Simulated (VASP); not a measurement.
**Re: single point with PBEsol**

Crystal: Re.

```
CELL_PARAMETERS angstrom
0.00247 1.97500 1.97500
1.97500 0.00247 1.97500
1.97747 1.97747 0.00000
ATOMIC_POSITIONS crystal
Re 0.00000 0.00000 0.00000
```

This cell differs from its parent crystal: strain +0.0025 x Voigt [0, 0, 0, 0, 0, 1].

```
Program                : VASP 6.6.1
Task                   : single point
Functional             : PBEsol
Potentials or basis    : VASP PAW PBE potentials, release 64 (Re)
Cutoff                 : 520 eV
k mesh                 : 20 × 20 × 20
Occupations            : gaussian, width 0.15 eV
Spin                   : no spin polarisation
Dipole correction      : no
Further INCAR settings : ALGO = Fast; EDIFF = 1e-07; NBANDS = 10
```

| Property | Result |
| --- | --- |
| Pressure | -19.0 GPa |
| Band gap on the k mesh | zero (an odd number of electrons rules out a gap without spin polarisation) |

Stress tensor (GPa, compression positive):
```
-18.99  -0.49   0.00
 -0.49 -18.99   0.00
  0.00   0.00 -18.99
```

Levels at points of the mesh, in eV from the Fermi level:
```
           k point  band 2  band 3  band 4  band 5  band 6  band 7
(0.00, 0.00, 0.00)   -1.83   -1.80   -1.78    1.17    1.17   13.90
(0.50, 0.00, 0.00)   -2.02   -1.98    0.15    3.55    3.57    9.30
(0.50, 0.50, 0.00)   -5.61    2.60    3.50    4.25    4.25   11.85
(0.00, 0.00, 0.50)   -2.01   -1.98    0.13    3.54    3.56    9.27
(0.50, 0.00, 0.50)   -5.61    2.60    3.50    4.25    4.25   11.90
```

It took 79 s on 1 thread of Intel(R) Xeon(R) 6975P-C (Granite Rapids), on a shared host, peak memory 0.3 GiB.

Caveat: the cell differs from its parent crystal (strain +0.0025 x Voigt [0, 0, 0, 0, 0, 1]); the cell stands under tension; the PAW data sets were made with another functional, which shifts forces and pressure a little; spin-orbit coupling is left out, which moves the levels of the heavy elements.
